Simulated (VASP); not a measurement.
Write the native input for VASP 6.6.1 that does the following.

```yaml
Task: electric field gradients
Functional: PBE
Potentials_or_basis: VASP PAW PBE potentials, release 64 (Si)
Cutoff: 520 eV
k_mesh: 13 × 13 × 13
Occupations: fermi-dirac, width 0.05 eV
Spin: no spin polarisation
Dipole_correction: no
Further_INCAR_settings: ALGO = Normal; EDIFF = 1e-08; NBANDS = 11
```

The structure of Si lies in POSCAR:

```
Si
1.0
    0.0000000000      2.7349159653      2.7349159653
    2.7349159653      0.0000000000      2.7349159653
    2.7349159653      2.7349159653      0.0000000000
Si
2
Direct
    0.0000000000      0.0000000000      0.0000000000
    0.2500000000      0.2500000000      0.2500000000
```

One way to write it, as run:

INCAR

```
ALGO     = Normal         # electronic algorithm
EDIFF    = 1E-8           # SCF threshold, eV
ENCUT    = 520            # plane-wave cutoff, eV
GGA      = PE             # functional
ISIF     = 2              # what is computed and relaxed
ISMEAR   = -1             # smearing method
LASPH    = T              # aspherical terms in the spheres
LCHARG   = F              # write CHGCAR
LEFG     = T            
LREAL    = F              # projectors in reciprocal space
LWAVE    = F              # write WAVECAR
NBANDS   = 11             # bands
NELM     = 60             # most SCF steps
PREC     = Accurate       # precision mode
SIGMA    = 0.05           # smearing width, eV
```

KPOINTS

```
k-points
0
Gamma
  13 13 13
```

Potentials or basis: VASP PAW PBE potentials, release 64 (Si).

Launch:

```sh
$ cat potpaw_PBE.64/Si/POTCAR > POTCAR
$ mpirun -np 1 vasp_std > vasp.out
```

Results of the run:

```
Pressure                                : -0.1 GPa
Band gap on the k mesh                  : 0.64 eV (least direct gap 2.56 eV)
Largest electric field gradient by atom : zero within the noise of the run
```

Caveat: an odd mesh through Γ misses points on the zone boundary, where band edges can lie.

It took 25 s on 1 thread of Intel(R) Xeon(R) Platinum 8488C (Sapphire Rapids), on a shared host, peak memory 0.17 GiB.
